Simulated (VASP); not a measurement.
Wanted: the native input for a VASP 6.6.1 run.

- Task: single point
- Functional: PBE
- Potentials or basis: VASP PAW PBE potentials, release 64 (Ga_d, O, H)
- Cutoff: 520 eV
- k mesh: 2 × 2 × 2, shifted
- Occupations: gaussian, width 0.01 eV
- Spin: collinear spin
- Dipole correction: no
- Further INCAR settings: LREAL = Auto; ALGO = Normal; EDIFF = 1e-07; NBANDS = 206

The structure of Ga16HO24 (a cell with a defect) lies in POSCAR:

```
Ga16HO24
1.0
   -5.0576143766     -2.9200150218      4.5408731704
    5.0576143766     -2.9200150218      4.5408731704
    0.0000000000      5.8400300436      4.5408731704
Ga O H
16 24 1
Direct
    0.8568854587      0.8545836488      0.8609053238
    0.3565763518      0.3525762508      0.8605755601
    0.3568776522      0.8529434430      0.3626666639
    0.8586539495      0.3528459026      0.3609984194
    0.6458820092      0.6422993342      0.6479534546
    0.1452306412      0.1411674404      0.6493226545
    0.1439309109      0.6418851532      0.1503700233
    0.6463791116      0.1398716770      0.1499494189
    0.1450751125      0.1393586532      0.1491560161
    0.6454853248      0.6414523742      0.1495052170
    0.6451061326      0.1410497718      0.6474230813
    0.1433916596      0.6411576025      0.6491486782
    0.3560804419      0.3516530215      0.3622073171
    0.8567954591      0.8527480390      0.3608214273
    0.8581133749      0.3520812525      0.8596626388
    0.3557296697      0.8540371631      0.8601920200
    0.2504591539      0.3986655020      0.6044429873
    0.7512853164      0.8993823296      0.6024182390
    0.7585352879      0.3967780095      0.1049318203
    0.2504470054      0.8964996062      0.1036919711
    0.4007986385      0.5968908136      0.2624997081
    0.9034287346      0.0943269929      0.2553589599
    0.9005283799      0.5956001940      0.7544392225
    0.4026600077      0.0963241741      0.7545061875
    0.5996351512      0.2464127517      0.4045341874
    0.0983552005      0.7472821813      0.4074590581
    0.1003780104      0.2464346784      0.9066944738
    0.6009025158      0.7542567652      0.9048872968
    0.7515364279      0.5953002697      0.4056727445
    0.2506878102      0.0945869193      0.4077102006
    0.2436878034      0.5971610440      0.9051794024
    0.7515637469      0.0974626619      0.9064097441
    0.4023741631      0.7475832526      0.6055540891
    0.9036465146      0.2466694613      0.6026342367
    0.9016617634      0.7475509800      0.1033833358
    0.4011293877      0.2394988836      0.1052525364
    0.6011901161      0.3970933854      0.7476690110
    0.0985696310      0.8995912973      0.7547707057
    0.1015286906      0.3983444171      0.2556216309
    0.5993631925      0.8976179837      0.2555904342
    0.5011207567      0.4959747169      0.0061632354
```

This cell differs from its parent crystal: with an interstitial atom, then relaxed in part.

The input as run:

INCAR

```
SYSTEM = Ga16HO24
PREC = Accurate ; ENCUT = 520
EDIFF = 1E-7 ; ISMEAR = 0
SIGMA = 0.01 ; LREAL = Auto
LASPH = .TRUE. ; NELM = 150
ALGO = Normal ; ISIF = 2
LWAVE = .FALSE. ; LCHARG = .FALSE.
ISPIN = 2 ; MAGMOM = 0 0 0 0 0 0 0 0.143 0 0 0 0 0.143 0 0 0 0 0 0.143 0 0.143 0 0 0 0.143 0 0 0 0 0 0 0 0 0 0 0.143 0 0 0 0 0.143
LORBIT = 11 ; GGA = PE
NBANDS = 206 ; LUSENCCL = .FALSE.
```

KPOINTS

```
Automatic mesh
0
Gamma
  2 2 2
  0.5 0.5 0.5
```

Potentials or basis: VASP PAW PBE potentials, release 64 (Ga_d, O, H).

Run with:

```console
$ cat potpaw_PBE.64/Ga_d/POTCAR potpaw_PBE.64/O/POTCAR potpaw_PBE.64/H/POTCAR > POTCAR
$ mpirun -np 1 vasp_std > vasp.out
```

Results of the run:

```
Pressure                                              : 2.3 GPa
Largest force                                         : 0.017 eV/Å
Band gap on the k mesh                                : 1.45 eV
Net moment                                            : 1.00 μB per cell
Site moments                                          : Ga +0.00, +0.01, -0.00 (each value once); O +0.00, +0.05, +0.06 (each value once); H +0.31 μB
Valence electrons inside the program's atomic spheres : Ga 11.59, 11.57, 11.60 (each value once); O 5.05, 5.04 (each value once); H 0.46
```

Caveat: the cell differs from its parent crystal (with an interstitial atom, then relaxed in part).

Run time: 8.1 min on 1 × NVIDIA H100 80GB with 1 thread of Intel(R) Xeon(R) Platinum 8481C CPU @ 2.70GHz (Sapphire Rapids) (shared host), peak memory 1.6 GiB.
